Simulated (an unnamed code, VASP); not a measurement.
One calculation of Si2Bi, two programs

```xyz
6
Lattice="3.7300 0.0000 0.0000 -1.8650 3.2303 0.0000 0.0000 0.0000 11.4383" Properties=species:S:1:pos:R:3 pbc="T T T"
Si    0.0000    2.1535   10.9443
Si    1.8650    1.0768    5.2252
Si    0.0000    2.1535    6.2131
Si    1.8650    1.0768    0.4939
Bi    1.8650    1.0768    8.5787
Bi    0.0000    2.1535    2.8596
```

Change from the starting cell: species swapped into the VS2 type (P6_3/mmc, No. 194).

Alike in both runs: functional PBE; k mesh 12 × 12 × 4; occupations gaussian, width 0.1 eV; no spin polarisation.

The unnamed code relaxed the structure, and its values are those at the end. VASP's run is a single point on that final structure, the one shown.

|  | VASP | unnamed code |
| --- | --- | --- |
| version | VASP 6.6.1 | unnamed code |
| potentials or method | VASP PAW PBE potentials, release 64 (Si, Bi_d) | scalar-relativistic, plane waves, PAW |
| plane-wave cutoff (eV) | 520 | 420 |
| valence electrons in the cell | 46 | 46 |

The unnamed code gave:

- gap on the k mesh at the Fermi level (eV): none
- pressure (GPa): 0.0
- rms of the force components (eV/Å): 0.001

Problem. What did VASP give for the same quantities?

Solution. gap on the k mesh at the Fermi level (eV): none; pressure (GPa): 0.0; rms of the force components (eV/Å): 0.006.

A gap of «none» marks a metal or a gap that the smearing closes.

Spin-orbit coupling is off throughout.

Time and hardware:

- unnamed code: 95 s of wall time on 1 thread of an Intel Xeon Platinum 8259CL (Skylake/Cascade Lake), started by `dft run input.yaml --threads 1 --pin off --max-ram 2560MiB --backend cpu --events-out ev --progress --plain --runs-dir out`.

Each run was timed once on a shared host, so it is rough. The unnamed code's time covers its whole relaxation, of 6 steps. The unnamed code was a development build.
